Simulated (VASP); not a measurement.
# LaSi7O15 (a cell with a defect) in VASP: a series of runs

LaSi7O15 (a cell with a defect) is run at these levels: PBE; tasks: single point.

Program: VASP 6.6.1. These are calculated values, not measurements. Logs are shortened: lines on timing, memory, paths and dates and some standing lists are left out, and cuts for length are marked.

## (1) The cell of the first run

The cell holds a defect, 23 atoms: a = 8.726 Å, b = 8.726 Å, c = 7.186 Å, α = 65.69°, β = 65.69°, γ = 48.63°.

## (2) Single point, PBE

Contents of INCAR:

```
SYSTEM = LaSi7O15
ALGO = Normal
EDIFF = 1E-6
ENCUT = 520
GGA = PE
GGA_COMPAT = .FALSE.
ISIF = 2
ISMEAR = -1
LASPH = .TRUE.
LCHARG = .FALSE.
LMAXMIX = 6
LREAL = .FALSE.
LWAVE = .FALSE.
NBANDS = 82
NELECT = 128.0
NELM = 200
PREC = Accurate
SIGMA = 0.01
```

Contents of KPOINTS:

```
k-points
0
G
  1 1 1
  0 0 0
```

Contents of POSCAR:

```
LaSi7O15
1.0
    0.0000000000      5.0813926900      7.0944098900
    5.0813926900      0.0000000000      7.0944098900
    5.0813926900      5.0813926900      0.0000000000
Si La O
7 1 15
Direct
    0.2477996028      0.2619709146      0.4366464167
    0.7700895997      0.7275174127      0.9313004576
   -0.1379402924      0.7224055354      0.2837394945
    0.6781147798      0.0613145852      0.5043421501
    0.4323933490      0.8785324566      0.2937130996
    0.9724162530      0.2857365939      0.8716470918
    0.0293156745     -0.0075309169      0.3118276116
    0.4240289900      0.5924190461      0.8401220788
    0.1716611004      0.1809250961      0.6798103886
    0.5456301312      0.7794390636      0.0877769280
    0.8755784077      0.8971563504      0.3256808478
    0.4620003957      0.2282605388      0.4259636479
    0.8664565989      0.7751729630      1.0380628095
    0.2432979608      0.8385790549      0.4063072166
    0.7659805046      0.3366397445      0.8617533677
    0.0773078036      0.0887456128      0.0734896345
    0.6330494428      0.7574952470      0.4094472354
    0.3011035268      0.1224062571      0.2921952367
    0.9314975253      0.4925035061      0.8940027984
    0.3211342776      0.4347987856      0.9499839756
    0.8155734708      0.1436651559      0.4647438353
    0.0590663334      0.5062216979      0.3730730689
    0.6910048266      0.9003383824      0.7203594268
```

Potentials or basis: VASP PAW PBE potentials, release 64 (Si, La, O).

Run with:

```
$ cat potpaw_PBE.64/Si/POTCAR potpaw_PBE.64/La/POTCAR potpaw_PBE.64/O/POTCAR > POTCAR
$ mpirun -np 1 vasp_gam > vasp.out
```

OUTCAR:

```text
SYSTEM = LaSi7O15
   EDIFF = 1E-6
   ENCUT = 520
   GGA = PE
   ISIF = 2
   ISMEAR = -1
   LASPH = .TRUE.
   LREAL = .FALSE.
   NELECT = 128.0
   NELM = 200
   PREC = Accurate

 ion  position               nearest neighbor table
   1  0.248  0.262  0.437-  22 1.63   9 1.63  18 1.63  12 1.66   5 3.03   6 3.05   4 3.08
   2  0.770  0.728  0.931-  19 1.61  23 1.63  13 1.65  10 1.65   5 2.93   3 2.93   6 3.15
   3  0.862  0.722  0.284-  22 1.60  13 1.62  17 1.68  11 1.75   2 2.93   5 3.00   4 3.05
   4  0.678  0.061  0.504-  23 1.59  12 1.60  21 1.65  11 1.76   7 2.54   3 3.05   1 3.08
   5  0.432  0.879  0.294-  18 1.62  10 1.62  17 1.70  14 1.71   7 2.91   2 2.93   3 3.00   1 3.03

   6  0.972  0.286  0.872-  15 1.57   9 1.65  19 1.66  16 1.69   1 3.05   7 3.12   2 3.15
   7  0.029  0.992  0.312-  16 1.58  21 1.64  14 1.65  11 1.95   4 2.54   5 2.91   6 3.12
   8  0.424  0.592  0.840-  20 1.86  15 2.28
   9  0.172  0.181  0.680-   1 1.63   6 1.65
  10  0.546  0.779  0.088-   5 1.62   2 1.65
  11  0.876  0.897  0.326-   3 1.75   4 1.76   7 1.95
  12  0.462  0.228  0.426-   4 1.60   1 1.66
  13  0.866  0.775  0.038-   3 1.62   2 1.65
  14  0.243  0.839  0.406-   7 1.65   5 1.71
  15  0.766  0.337  0.862-   6 1.57   8 2.28
  16  0.077  0.089  0.073-   7 1.58   6 1.69
  17  0.633  0.757  0.409-   3 1.68   5 1.70
  18  0.301  0.122  0.292-   5 1.62   1 1.63
  19  0.931  0.493  0.894-   2 1.61   6 1.66
  20  0.321  0.435  0.950-   8 1.86
  21  0.816  0.144  0.465-   7 1.64   4 1.65
  22  0.059  0.506  0.373-   3 1.60   1 1.63
  23  0.691  0.900  0.720-   4 1.59   2 1.63

  LATTYP: Found a body centered tetragonal cell.
 ALAT       =     7.1861744579
 C/A-ratio  =     1.9744608015

  Lattice vectors:

 A1 = (  -5.0813926900,   0.0000000000,   7.0944098900)
 A2 = (   5.0813926900,   0.0000000000,   7.0944098900)
 A3 = (   0.0000000000,   5.0813926900,  -7.0944098900)

Analysis of symmetry for initial positions (statically):
=====================================================================
 Subroutine PRICEL returns:
 Original cell was already a primitive cell.

 Routine SETGRP: Setting up the symmetry group for a
 body centered tetragonal supercell.

 Subroutine GETGRP returns: Found  1 space group operations
 (whereof  1 operations were pure point group operations)
 out of a pool of 16 trial point group operations.

The static configuration has the point symmetry C_1 .

Analysis of symmetry for dynamics (positions and initial velocities):
=====================================================================
 Subroutine PRICEL returns:
 Original cell was already a primitive cell.

 Routine SETGRP: Setting up the symmetry group for a
 body centered tetragonal supercell.

 Subroutine GETGRP returns: Found  1 space group operations
 (whereof  1 operations were pure point group operations)
 out of a pool of 16 trial point group operations.

The dynamic configuration has the point symmetry C_1 .

 Subroutine INISYM returns: Found  1 space group operations
 (whereof  1 operations are pure point group operations),
 and found     1 'primitive' translations

----------------------------------------------------------------------------------------

                                     Primitive cell

  volume of cell :     366.3632

  direct lattice vectors                    reciprocal lattice vectors
     0.000000000  5.081392690  7.094409890    -0.098398221  0.098398221  0.070478025
     5.081392690  0.000000000  7.094409890     0.098398221 -0.098398221  0.070478025
     5.081392690  5.081392690  0.000000000     0.098398221  0.098398221 -0.070478025

  length of vectors
     8.726465685  8.726465685  7.186174458     0.155985806  0.155985806  0.155985806

  position of ions in fractional coordinates (direct lattice)
     0.247799603  0.261970915  0.436646417
     0.770089600  0.727517413  0.931300458
     0.862059708  0.722405535  0.283739494
     0.678114780  0.061314585  0.504342150
     0.432393349  0.878532457  0.293713100
     0.972416253  0.285736594  0.871647092
[... 15 lines left out ...]
     0.059066333  0.506221698  0.373073069
     0.691004827  0.900338382  0.720359427

  ion indices of the primitive-cell ions
   primitive index   ion index
                 1           1
                 2           2
                 3           3
                 4           4
                 5           5
                 6           6
[... 15 lines left out ...]
                22          22
                23          23

----------------------------------------------------------------------------------------

 KPOINTS: k-points

Automatic generation of k-mesh.
 Grid dimensions read from file:
 generate k-points for:    1    1    1

 Generating k-lattice:

  Cartesian coordinates                     Fractional coordinates (reciprocal lattice)
    -0.098398221  0.098398221  0.070478025     1.000000000  0.000000000  0.000000000
     0.098398221 -0.098398221  0.070478025     0.000000000  1.000000000  0.000000000
     0.098398221  0.098398221 -0.070478025    -0.000000000 -0.000000000  1.000000000

  Length of vectors
     0.155985806  0.155985806  0.155985806

  Shift w.r.t. Gamma in fractional coordinates (k-lattice)
     0.000000000  0.000000000  0.000000000

 Subroutine IBZKPT returns following result:
 ===========================================

 Found      1 irreducible k-points:

 Following reciprocal coordinates:
            Coordinates               Weight
  0.000000  0.000000  0.000000      1.000000
   k-points           NKPTS =      1   k-points in BZ     NKDIM =      1   number of bands    NBANDS=     82
   number of dos      NEDOS =    301   number of ions     NIONS =     23
   total plane-waves  NPLWV = 264600
   dimension x,y,z NGX =    70 NGY =   70 NGZ =   54
   dimension x,y,z NGXF=   140 NGYF=  140 NGZF=  108
   ions per type =               7   1  15
   NGX,Y,Z   is equivalent  to a cutoff of  13.34, 13.34, 12.49 a.u.
   NGXF,Y,Z  is equivalent  to a cutoff of  26.67, 26.67, 24.98 a.u.
 SYSTEM =  LaSi7O15
   PREC   = accura    normal or accurate (medium, high low for compatibility)
   ISTART =      0    job   : 0-new  1-cont  2-samecut
   ICHARG =      2    charge: 1-file 2-atom 10-const
   ISPIN  =      1    spin polarized calculation?
   LNONCOLLINEAR =      F non collinear calculations
   LSORBIT =      F    spin-orbit coupling
   LASPH  =      T    aspherical Exc in radial PAW
   ENCUT  =  520.0 eV  38.22 Ry    6.18 a.u.  16.23 16.23 13.36*2*pi/ulx,y,z
   NELM   =    200;   NELMIN=  2; NELMDL= -5     # of ELM steps
   EDIFF  = 0.1E-05   stopping-criterion for ELM
   LREAL  =      F    real-space projection
   EDIFFG = 0.1E-04   stopping-criterion for IOM
   NSW    =      0    number of steps for IOM
   IBRION =     -1    ionic relax: 0-MD 1-quasi-New 2-CG
   NFREE  =      0    steps in history (QN), initial steepest desc. (CG)
   ISIF   =      2    stress and relaxation
   ISYM   =      2    0-nonsym 1-usesym 2-fastsym
   POTIM  = 0.5000    time-step for ionic-motion
   TEBEG  =    0.0;   TEEND  =   0.0 temperature during run
   PSTRESS=    0.0 pullay stress
   NELECT =     128.0000    total number of electrons
   NUPDOWN=      -1.0000    fix difference up-down
   EMIN   =  10.00;   EMAX   =-10.00  energy-range for DOS
   EFERMI =   0.00;   METHOD = LEGACY
   ISMEAR =    -1;   SIGMA  =   0.01  broadening in eV -4-tet -1-fermi 0-gaus
   EFERMI_NEDOS =   21; number of points for ismear=-14 and -15
   IALGO  =     38    algorithm
   IMIX   =      4    mixing-type and parameters
     AMIX     =   0.40;   BMIX     =  1.00
     AMIX_MAG =   1.60;   BMIX_MAG =  1.00
  volume/ion in A,a.u.               =      15.93       107.49
  Fermi-wavevector in a.u.,A,eV,Ry     =   1.153031  2.178912 18.088672  1.329480
  Thomas-Fermi vector in A             =   2.289678
   LORBIT       =      0    0 simple, 1 ext, 2 COOP (PROOUT), +10 PAW based schemes
   GGA     = PE    functional components
   LHFCALC =     F    Hartree Fock is set to
   AEXX    =    0.0000 exact exchange contribution
   IVDW    =     0    specifies the selected vdW correction
   LEPSILON=     F    determine dielectric tensor
   LRPA    =     F    only Hartree local field effects (RPA)
 non-spin polarized calculation
  energy-cutoff  :      520.00
  volume of cell :      366.36
 maximum number of plane-waves:      4932
 NGX is ok and might be reduce to    70
   NGX = 33   NGY = 33   NGZ = 27

 number of electron     127.9999999 magnetization

 Free energy of the ion-electron system (eV)
  ---------------------------------------------------
  ext. energy  EPLUGINS =         0.00000000
  ---------------------------------------------------
  free energy    TOTEN  =      -179.23670614 eV

  energy without entropy =     -179.23670614  energy(sigma->0) =     -179.23670614

 E-fermi :   3.0158     XC(G=0):  -8.2223

 val. band max:        2.6541033288   @ k =   0.0000   0.0000   0.0000
 cond. band min:       4.3262505539   @ k =   0.0000   0.0000   0.0000
 fundamental gap:      1.6721472251
 Fermi energy:         3.0158047744

 k-point     1 :       0.0000    0.0000    0.0000
  band No.  band energies     occupation
      1     -27.6463      2.00000
      2     -19.9387      2.00000
      3     -19.0618      2.00000
      4     -18.7285      2.00000
      5     -18.5335      2.00000
      6     -18.4138      2.00000
[... 68 lines left out ...]
     75       7.7193      0.00000
     76       7.8417      0.00000
 [bands above 76 left out]

------------------------ aborting loop because EDIFF is reached ----------------------------------------

  FORCE on cell =-STRESS in cart. coord.  units (eV):
  Direction    XX          YY          ZZ          XY          YZ          ZX
  --------------------------------------------------------------------------------------
  -------------------------------------------------------------------------------------
  Total       -7.8665112    -12.6192165     -9.8016478      2.1754570     -6.0558772     -3.6177172
  in kB      -34.4017837    -55.1862883    -42.8645122      9.5136966    -26.4835286    -15.8209810
  external PRESSURE =     -44.1508614 kB  Pullay stress =       0.0000000 kB

 VOLUME and BASIS-vectors are now :
 -----------------------------------------------------------------------------
  energy-cutoff  :      520.00
  volume of cell :      366.36
      direct lattice vectors                 reciprocal lattice vectors
     0.000000000  5.081392690  7.094409890    -0.098398221  0.098398221  0.070478025
     5.081392690  0.000000000  7.094409890     0.098398221 -0.098398221  0.070478025
     5.081392690  5.081392690  0.000000000     0.098398221  0.098398221 -0.070478025

 POSITION                                       TOTAL-FORCE (eV/Angst)
 -----------------------------------------------------------------------------------
      3.54995      3.47794      3.61652         0.001532     -0.027889      0.035346
      8.42911      8.64543     10.62464        -0.055920     -0.037728      0.011467
      5.11262      5.82226     11.24085         0.001636      0.061830      0.054744
      2.87432      6.00853      5.24582         0.005302     -0.011253     -0.033457
      5.95664      3.68963      9.30025        -0.001327     -0.001909     -0.044070
      5.88112      9.37041      8.92585        -0.035388      0.112176      0.051222
[... 15 lines left out ...]
      4.46804      2.19587      4.01038        -0.009545      0.009733     -0.007504
      8.23540      7.17170     11.28964         0.038569      0.016337      0.011512
 -----------------------------------------------------------------------------------
    total drift:                                0.000160     -0.000463      0.000311

  FREE ENERGIE OF THE ION-ELECTRON SYSTEM (eV)
  ---------------------------------------------------
  free  energy   TOTEN  =      -179.2367061402 eV

  energy  without entropy=     -179.2367061402  energy(sigma->0) =     -179.23670614
```

Run time: 85 s. Hardware: 1 thread of Intel Xeon Platinum 8488C (Sapphire Rapids), shared host; peak memory 0.55 GiB.

Results:

```yaml
Free_energy: -179.2367 eV
Largest_force: 0.220 eV/Å
```

Forces in eV/Å, atoms in the order of the input:
```
Si   0.002 -0.028  0.035
Si  -0.056 -0.038  0.011
Si   0.002  0.062  0.055
Si   0.005 -0.011 -0.033
Si  -0.001 -0.002 -0.044
Si  -0.035  0.112  0.051
Si  -0.046  0.036  0.003
La   0.007  0.012  0.219
O    0.017  0.005 -0.006
O   -0.013 -0.001 -0.002
O    0.004 -0.003 -0.011
O   -0.003 -0.022 -0.018
O   -0.008 -0.016  0.011
O    0.000  0.034 -0.001
O    0.044 -0.099 -0.075
O    0.001 -0.064  0.026
O    0.022 -0.007 -0.023
O    0.022  0.000  0.010
O   -0.018 -0.004 -0.020
O   -0.034  0.007 -0.213
O    0.059 -0.001  0.020
O   -0.010  0.010 -0.008
O    0.039  0.016  0.012
```

Caveat: the k points lie up to 0.98 Å⁻¹ apart; the cell carries a net charge on a neutralising background, which shifts energy and pressure; the cell is charged against a uniform background, so pressure and absolute levels hang on convention; spin-orbit coupling is left out, which moves the levels of the heavy elements.

(Continued in part 2 of 2.)
